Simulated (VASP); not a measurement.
The system is Sn.

```
Sn
1.0
     0.00000    3.23330    3.23330
     3.23330    0.00000    3.23330
     3.23330    3.23330    0.00000
Sn
2
Direct
  0.00000 0.00000 0.00000
  0.25000 0.25000 0.25000
```

This isn't the form of Sn at room conditions, which is tetragonal (white tin).

| Property | Result |
| --- | --- |
| Program | VASP 6.6.1 |
| Task | relaxation of cell and atoms |
| Functional | PBEsol |
| Potentials or basis | VASP PAW PBE potentials, release 64 (Sn_d) |
| Cutoff | 500 eV |
| k mesh | 6 × 6 × 6 |
| Occupations | fermi-dirac, width 0.05 eV |
| Spin | no spin polarisation |

At the start: pressure 1.5 GPa; volume 33.80 Å³/atom.

Q: How do energy, volume and symmetry change on relaxing?

A: Over 3 steps the energy falls by 5.4 meV/atom and the volume is 34.97 Å³/atom (+3.5 %); space group Fd-3m (No. 227, to 0.1 Å) before and after.

Step by step:
```
step  energy change (eV)  largest force (eV/Å)  pressure (GPa)  volume (Å³)
   1              0.0000                0.0000            1.53        67.60
   2             -0.0094                0.0000           -0.49        70.82
   3             -0.0108                0.0000            0.00        69.94
```

Final structure:
```cif
data_structure
_symmetry_space_group_name_H-M 'P 1'
_symmetry_Int_Tables_number 1
_cell_length_a 4.6247
_cell_length_b 4.6247
_cell_length_c 4.6247
_cell_angle_alpha 60.000
_cell_angle_beta 60.000
_cell_angle_gamma 60.000
_cell_volume 69.94
loop_
_atom_site_label
_atom_site_type_symbol
_atom_site_fract_x
_atom_site_fract_y
_atom_site_fract_z
_atom_site_occupancy
Sn1 Sn 0.00000 0.00000 0.00000 1
Sn2 Sn 0.25000 0.25000 0.25000 1
```

Caveat: the PAW data sets were made with another functional, which shifts forces and pressure a little.

The PBEsol cell relaxation behind this (2 atoms in its input) took 42 s on one MPI rank of Intel Xeon Platinum 8375C (Ice Lake). The command was `mpirun -np 1 vasp_std > vasp.out`. The host was shared with other jobs, which can slow a run.
